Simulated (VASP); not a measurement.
Set up this calculation in VASP 6.6.1, as the native input.

* Task: single point
* Functional: PBE
* Potentials or basis: VASP PAW PBE potentials, release 64 (Ba_sv, Zr_sv, O)
* Cutoff: 600 eV
* k mesh: 6 × 6 × 6
* Occupations: gaussian, width 0.02 eV
* Spin: no spin polarisation
* Dipole correction: no
* Further INCAR settings: ALGO = Normal; EDIFF = 1e-06; NBANDS = 28

The structure of BaZrO3 lies in POSCAR:

```
BaZrO3
1.0
    4.2000000000      0.0000000000      0.0000000000
    0.0000000000      4.2000000000      0.0000000000
    0.0000000000      0.0000000000      4.2000000000
Ba Zr O
1 1 3
Direct
    0.0000000000      0.0000000000      0.0000000000
    0.5000000000      0.5000000000      0.5000000000
    0.5000000000      0.5000000000      0.0000000000
    0.0000000000      0.5000000000      0.5000000000
    0.5000000000      0.0000000000      0.5000000000
```

These files were run (other wordings do the same):

INCAR

```
PREC     = Accurate       # precision mode
ENCUT    = 600            # plane-wave cutoff, eV
EDIFF    = 1E-6           # SCF threshold, eV
ISMEAR   = 0              # smearing method
SIGMA    = 0.02           # smearing width, eV
LREAL    = F              # projectors in reciprocal space
LASPH    = T              # aspherical terms in the spheres
NELM     = 120            # most SCF steps
ALGO     = Normal         # electronic algorithm
ISIF     = 2              # what is computed and relaxed
LWAVE    = F              # write WAVECAR
LCHARG   = F              # write CHGCAR
GGA      = PE             # functional
NBANDS   = 28             # bands
GGA_COMPAT= F
```

KPOINTS

```
regular mesh
0
Gamma
  6 6 6
```

Potentials or basis: VASP PAW PBE potentials, release 64 (Ba_sv, Zr_sv, O).

The run is started by

```bash
$ cat potpaw_PBE.64/Ba_sv/POTCAR potpaw_PBE.64/Zr_sv/POTCAR potpaw_PBE.64/O/POTCAR > POTCAR
$ mpirun -np 1 vasp_std > vasp.out
```

Results of the run:

```json
{
  "Pressure": "3.9 GPa",
  "Band gap on the k mesh": "3.18 eV (least direct gap 3.41 eV)"
}
```

Caveat: the cell stands under pressure; spin-orbit coupling is left out, which moves the levels of the heavy elements.

Run time: 45 s on 1 thread of Intel Xeon 8481C, with other jobs on the host, peak memory 0.23 GiB.
